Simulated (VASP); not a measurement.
# In2Se3 (P-1) in VASP: single point with r2SCAN

Aim: the single point of In2Se3 with r2SCAN.

All numbers are computed with VASP 6.6.1; they aren't measurements. Logs are shortened: lines on timing, memory, paths and dates and some standing lists are left out, and cuts for length are marked.

## (1) The cell of the first run

The typed cell holds 5 atoms: a = 3.975 Å, b = 3.976 Å, c = 9.864 Å, α = 89.81°, β = 89.90°, γ = 60.03°.

## (2) Single point, r2SCAN

File POSCAR:

```
In2Se3
1.0
    3.9754087609      0.0000000000      0.0000000000
    1.9860987340      3.4440312671      0.0000000000
    0.0164400351      0.0283337680      9.8640783640
In Se
2 3
Direct
    0.3331519400      0.3341687700      0.8103707000
    0.6668480600      0.6658312300      0.1896293000
    0.0000000000      0.0000000000      0.0000000000
    0.3334388000      0.3311843100      0.3236547200
    0.6665612000      0.6688156900      0.6763452800
```

File INCAR.step1:

```
SYSTEM = In2Se3
PREC = Accurate ; ENCUT = 550
ISMEAR = 0 ; SIGMA = 0.1
LREAL = .False. ; LASPH = .True.
NELM = 120 ; NBANDS = 30
GGA = PE ; ALGO = Normal
EDIFF = 1E-5 ; LWAVE = .True.
LCHARG = .False. ; GGA_COMPAT = .False.
```

File INCAR.step2:

```
SYSTEM = In2Se3
PREC = Accurate ; ENCUT = 550
EDIFF = 1E-6 ; ISMEAR = 0
SIGMA = 0.1 ; LREAL = .False.
LASPH = .True. ; NELM = 120
ALGO = Normal ; ISIF = 2
LWAVE = .False. ; LCHARG = .True.
METAGGA = R2SCAN ; LMIXTAU = .True.
LELF = .True. ; LVHAR = .True.
NBANDS = 30 ; ISTART = 1
GGA_COMPAT = .False.
```

File KPOINTS:

```
Automatic mesh
0
Gamma
  6 6 2
  0 0 0
```

Potentials or basis: VASP PAW PBE potentials, release 64 (In_d, Se).

Launch:

```sh
> cat potpaw_PBE.64/In_d/POTCAR potpaw_PBE.64/Se/POTCAR > POTCAR
> cp INCAR.step1 INCAR
> mpirun -np 1 vasp_std > vasp.out
> cp INCAR.step2 INCAR
> mpirun -np 1 vasp_std > vasp.out
```

OUTCAR:

```text
SYSTEM = In2Se3
   PREC = Accurate
   ENCUT = 550
   EDIFF = 1E-6
   ISMEAR = 0
   LREAL = .False.
   LASPH = .True.
   NELM = 120
   ISIF = 2
   METAGGA = R2SCAN
   ISTART = 1

 ion  position               nearest neighbor table
   1  0.333  0.334  0.810-   5 2.65   5 2.65   5 2.65   3 2.96   3 2.96   3 2.96
   2  0.667  0.666  0.190-   4 2.65   4 2.65   4 2.65   3 2.96   3 2.96   3 2.96
   3  0.000  0.000  0.000-   1 2.96   2 2.96   2 2.96   1 2.96   1 2.96   2 2.96
   4  0.333  0.331  0.324-   2 2.65   2 2.65   2 2.65
   5  0.667  0.669  0.676-   1 2.65   1 2.65   1 2.65

  LATTYP: Found a triclinic cell.
 ALAT       =     6.8848328215
 B/A-ratio  =     0.5774154382
 C/A-ratio  =     1.7498277716
 COS(alpha) =     0.0010980696
 COS(beta)  =     0.2881378572
 COS(gamma) =     0.8658899423

  Lattice vectors:

 A1 = (  -5.9615074949,  -3.4440312671,   0.0000000000)
 A2 = (  -3.9754087609,   0.0000000000,   0.0000000000)
 A3 = (  -0.0132287422,  -6.9163963022,  -9.8640783640)

Analysis of symmetry for initial positions (statically):
=====================================================================
 Subroutine PRICEL returns:
 Original cell was already a primitive cell.

 Routine SETGRP: Setting up the symmetry group for a
 triclinic supercell.

 Subroutine GETGRP returns: Found  2 space group operations
 (whereof  2 operations were pure point group operations)
 out of a pool of  2 trial point group operations.

The static configuration has the point symmetry S_2 .

Analysis of symmetry for dynamics (positions and initial velocities):
=====================================================================
 Subroutine PRICEL returns:
 Original cell was already a primitive cell.

 Routine SETGRP: Setting up the symmetry group for a
 triclinic supercell.

 Subroutine GETGRP returns: Found  2 space group operations
 (whereof  2 operations were pure point group operations)
 out of a pool of  2 trial point group operations.

The dynamic configuration has the point symmetry S_2 .

 Subroutine INISYM returns: Found  2 space group operations
 (whereof  2 operations are pure point group operations),
 and found     1 'primitive' translations

----------------------------------------------------------------------------------------

                                     Primitive cell

  volume of cell :     135.0534

  direct lattice vectors                    reciprocal lattice vectors
     3.975408761  0.000000000  0.000000000     0.251546460 -0.145061431 -0.000002564
     1.986098734  3.444031267  0.000000000     0.000000000  0.290357410 -0.000834028
     0.016440035  0.028333768  9.864078364     0.000000000  0.000000000  0.101377946

  length of vectors
     3.975408761  3.975668441  9.864132757     0.290376377  0.290358608  0.101377946

  position of ions in fractional coordinates (direct lattice)
     0.333151940  0.334168770  0.810370700
     0.666848060  0.665831230  0.189629300
     0.000000000  0.000000000  0.000000000
     0.333438800  0.331184310  0.323654720
     0.666561200  0.668815690  0.676345280

  ion indices of the primitive-cell ions
   primitive index   ion index
                 1           1
                 2           2
                 3           3
                 4           4
                 5           5

----------------------------------------------------------------------------------------

 KPOINTS: Automatic mesh

Automatic generation of k-mesh.
 Grid dimensions read from file:
 generate k-points for:    6    6    2

 Generating k-lattice:

  Cartesian coordinates                     Fractional coordinates (reciprocal lattice)
     0.041924410 -0.024176905 -0.000000427     0.166666667 -0.000000000 -0.000000000
     0.000000000  0.048392902 -0.000139005     0.000000000  0.166666667 -0.000000000
     0.000000000  0.000000000  0.050688973     0.000000000  0.000000000  0.500000000

  Length of vectors
     0.048396063  0.048393101  0.050688973

  Shift w.r.t. Gamma in fractional coordinates (k-lattice)
     0.000000000  0.000000000  0.000000000

 Subroutine IBZKPT returns following result:
 ===========================================

 Found     40 irreducible k-points:

 Following reciprocal coordinates:
            Coordinates               Weight
  0.000000  0.000000  0.000000      1.000000
  0.166667  0.000000  0.000000      2.000000
  0.333333  0.000000 -0.000000      2.000000
  0.500000 -0.000000 -0.000000      1.000000
  0.000000  0.166667  0.000000      2.000000
  0.166667  0.166667  0.000000      2.000000
[... 16 lines left out ...]
  0.333333  0.000000  0.500000      2.000000
  0.500000 -0.000000  0.500000      1.000000
 [... further k-points ...]
   k-points           NKPTS =     40   k-points in BZ     NKDIM =     40   number of bands    NBANDS=     30
   number of dos      NEDOS =    301   number of ions     NIONS =      5
   total plane-waves  NPLWV =  72000
   dimension x,y,z NGX =    30 NGY =   30 NGZ =   80
   dimension x,y,z NGXF=    60 NGYF=   60 NGZF=  160
   ions per type =               2   3
   NGX,Y,Z   is equivalent  to a cutoff of  12.55, 12.54, 13.48 a.u.
   NGXF,Y,Z  is equivalent  to a cutoff of  25.09, 25.09, 26.97 a.u.
 SYSTEM =  In2Se3
   PREC   = accura    normal or accurate (medium, high low for compatibility)
   ISTART =      1    job   : 0-new  1-cont  2-samecut
   ICHARG =      0    charge: 1-file 2-atom 10-const
   ISPIN  =      1    spin polarized calculation?
   LNONCOLLINEAR =      F non collinear calculations
   LSORBIT =      F    spin-orbit coupling
   LASPH  =      T    aspherical Exc in radial PAW
   ENCUT  =  550.0 eV  40.42 Ry    6.36 a.u.   7.60  7.60 18.86*2*pi/ulx,y,z
   NELM   =    120;   NELMIN=  2; NELMDL=  0     # of ELM steps
   EDIFF  = 0.1E-05   stopping-criterion for ELM
   LREAL  =      F    real-space projection
   EDIFFG = 0.1E-04   stopping-criterion for IOM
   NSW    =      0    number of steps for IOM
   IBRION =     -1    ionic relax: 0-MD 1-quasi-New 2-CG
   NFREE  =      0    steps in history (QN), initial steepest desc. (CG)
   ISIF   =      2    stress and relaxation
   ISYM   =      2    0-nonsym 1-usesym 2-fastsym
   POTIM  = 0.5000    time-step for ionic-motion
   TEBEG  =    0.0;   TEEND  =   0.0 temperature during run
   PSTRESS=    0.0 pullay stress
   NELECT =      44.0000    total number of electrons
   NUPDOWN=      -1.0000    fix difference up-down
   EMIN   =  10.00;   EMAX   =-10.00  energy-range for DOS
   EFERMI =   0.00;   METHOD = LEGACY
   ISMEAR =     0;   SIGMA  =   0.10  broadening in eV -4-tet -1-fermi 0-gaus
   EFERMI_NEDOS =   21; number of points for ismear=-14 and -15
   IALGO  =     38    algorithm
   IMIX   =      4    mixing-type and parameters
     AMIX     =   0.40;   BMIX     =  1.00
     AMIX_MAG =   1.60;   BMIX_MAG =  1.00
  volume/ion in A,a.u.               =      27.01       182.28
  Fermi-wavevector in a.u.,A,eV,Ry     =   1.126481  2.128741 17.265246  1.268960
  Thomas-Fermi vector in A             =   2.263163
   LORBIT       =      0    0 simple, 1 ext, 2 COOP (PROOUT), +10 PAW based schemes
   METAGGA = R2SCAN    functional components
   LHFCALC =     F    Hartree Fock is set to
   AEXX    =    0.0000 exact exchange contribution
   IVDW    =     0    specifies the selected vdW correction
   LEPSILON=     F    determine dielectric tensor
   LRPA    =     F    only Hartree local field effects (RPA)
 non-spin polarized calculation
 Gauss-broadening in eV      SIGMA  =   0.10
  energy-cutoff  :      550.00
  volume of cell :      135.05
 maximum number of plane-waves:      3993
   NGX = 15   NGY = 15   NGZ = 37

 number of electron      43.9999992 magnetization

 Free energy of the ion-electron system (eV)
  ---------------------------------------------------
  ext. energy  EPLUGINS =         0.00000000
  ---------------------------------------------------
  free energy    TOTEN  =       -91.31736922 eV

  energy without entropy =      -91.31735502  energy(sigma->0) =      -91.31736212

 E-fermi :   3.4603     XC(G=0):  -9.6935

 val. band max:        3.2088982839   @ k =   0.3333   0.1667  -0.0000
 cond. band min:       3.7011615497   @ k =   0.5000   0.5000   0.0000
 fundamental gap:      0.4922632658
 Fermi energy:         3.4602757428

 k-point     1 :       0.0000    0.0000    0.0000
  band No.  band energies     occupation
      1     -11.2748      2.00000
      2     -11.2747      2.00000
      3     -11.2625      2.00000
      4     -11.2622      2.00000
      5     -11.2442      2.00000
      6     -11.2440      2.00000
[... 22 lines left out ...]
     29      10.0048      0.00000
     30      10.0124      0.00000

 k-point     2 :       0.1667    0.0000    0.0000
  band No.  band energies     occupation
      1     -11.4091      2.00000
      2     -11.3728      2.00000
      3     -11.2648      2.00000
      4     -11.2527      2.00000
      5     -11.2054      2.00000
      6     -11.2044      2.00000
[... 22 lines left out ...]
     29      10.5335      0.00000
     30      10.6805      0.00000

 k-point     3 :       0.3333    0.0000   -0.0000
  band No.  band energies     occupation
      1     -11.5988      2.00000
      2     -11.5160      2.00000
      3     -11.2571      2.00000
      4     -11.2396      2.00000
      5     -11.2009      2.00000
      6     -11.1808      2.00000
[... 22 lines left out ...]
     29       9.9400      0.00000
     30      11.2912      0.00000

 k-point     4 :       0.5000   -0.0000   -0.0000
  band No.  band energies     occupation
      1     -11.6781      2.00000
      2     -11.5756      2.00000
      3     -11.2576      2.00000
      4     -11.2360      2.00000
      5     -11.2070      2.00000
      6     -11.1840      2.00000
[... 616 lines left out ...]
     29      10.2441      0.00000
     30      10.5148      0.00000

 k-point    23 :       0.3333    0.0000    0.5000
  band No.  band energies     occupation
      1     -11.5994      2.00000
      2     -11.5156      2.00000
      3     -11.2570      2.00000
      4     -11.2397      2.00000
      5     -11.2009      2.00000
      6     -11.1806      2.00000
[... 22 lines left out ...]
     29      10.1043      0.00000
     30      11.5076      0.00000

 k-point    24 :       0.5000   -0.0000    0.5000
  band No.  band energies     occupation
      1     -11.6799      2.00000
      2     -11.5736      2.00000
      3     -11.2575      2.00000
      4     -11.2362      2.00000
      5     -11.2070      2.00000
      6     -11.1839      2.00000
[... 22 lines left out ...]
     29       9.8494      0.00000
     30      11.6923      0.00000

 [... further k-points ...]

------------------------ aborting loop because EDIFF is reached ----------------------------------------

  FORCE on cell =-STRESS in cart. coord.  units (eV):
  Direction    XX          YY          ZZ          XY          YZ          ZX
  --------------------------------------------------------------------------------------
  -------------------------------------------------------------------------------------
  Total        0.0571542      0.0603311      0.0055951      0.0044747     -0.0068783     -0.0038166
  in kB        0.6780375      0.7157258      0.0663758      0.0530842     -0.0815989     -0.0452778
  external PRESSURE =       0.4867130 kB  Pullay stress =       0.0000000 kB

 VOLUME and BASIS-vectors are now :
 -----------------------------------------------------------------------------
  energy-cutoff  :      550.00
  volume of cell :      135.05
      direct lattice vectors                 reciprocal lattice vectors
     3.975408761  0.000000000  0.000000000     0.251546460 -0.145061431 -0.000002564
     1.986098734  3.444031267  0.000000000     0.000000000  0.290357410 -0.000834028
     0.016440035  0.028333768  9.864078364     0.000000000  0.000000000  0.101377946

 POSITION                                       TOTAL-FORCE (eV/Angst)
 -----------------------------------------------------------------------------------
      2.00143      1.17385      7.99356         0.002722      0.003516      0.014211
      3.97652      2.29852      1.87052        -0.002722     -0.003516     -0.014211
      0.00000      0.00000      0.00000        -0.000000      0.000000      0.000000
      1.98864      1.14978      3.19256         0.001686      0.002439      0.007124
      3.98931      2.32259      6.67152        -0.001686     -0.002439     -0.007124
 -----------------------------------------------------------------------------------
    total drift:                                0.000000      0.000000     -0.000000

  FREE ENERGIE OF THE ION-ELECTRON SYSTEM (eV)
  ---------------------------------------------------
  free  energy   TOTEN  =       -91.3173692236 eV

  energy  without entropy=      -91.3173550225  energy(sigma->0) =      -91.31736212
```

It took 22 min on 1 thread of Oxide Virtual Turin-like, shared host; peak memory 0.34 GiB.

What came out:

```
Free energy            : -91.3174 eV
Pressure               : 0.0 GPa
Largest force          : 0.015 eV/Å
Band gap on the k mesh : 0.49 eV (least direct gap 0.88 eV)
```

Forces in eV/Å, atoms in the order of the input:
```
In   0.003  0.004  0.014
In  -0.003 -0.004 -0.014
Se   0.000  0.000  0.000
Se   0.002  0.002  0.007
Se  -0.002 -0.002 -0.007
```

Caveat: semilocal functionals underestimate gaps, and a narrow one can read as zero; the PAW data sets were made with another functional, which shifts forces and pressure a little; spin-orbit coupling is left out, which moves the levels of the heavy elements.
